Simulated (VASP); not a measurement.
The system is CdTe.

```
Cd Te
1.0
     0.04920    3.27996    3.27996
     3.27996    0.04920    3.27996
     3.32915    3.32915    0.00000
Cd Te
1 1
Direct
  0.00296 0.00296 0.99704
  0.24704 0.24704 0.25296
```

This cell differs from its parent crystal: shear xy strain +3.0%.

Base run:

* Program: VASP 6.6.1
* Functional: PBE
* Potentials or basis: VASP PAW PBE potentials, release 64 (Cd, Te)
* Cutoff: 520 eV
* k mesh: 6 × 6 × 6
* Occupations: fermi-dirac, width 0.02 eV
* Spin: no spin polarisation

Its results: band gap on the k mesh 0.58 eV, direct; pressure 1.1 GPa.

**Question.** The run is repeated on the same cell with these changes: functional from PBE to r2SCAN; occupations from fermi-dirac, width 0.02 eV to gaussian, width 0.01 eV. What comes out?

**Answer.** Band gap on the k mesh 1.07 eV, direct; pressure 0.1 GPa.

Caveats: spin-orbit coupling is left out, which moves the levels of the heavy elements; the PAW data sets were made with another functional, which shifts forces and pressure a little (some runs).

Wall-clock times with 2 atoms in the input: PBE single point, 25 s on one MPI rank of Intel Xeon Platinum 8559C (Emerald Rapids); r2SCAN single point, 1.7 min on one MPI rank of Intel Xeon Platinum 8488C (Sapphire Rapids). This isn't a like-for-like benchmark. The hosts were shared with other jobs.
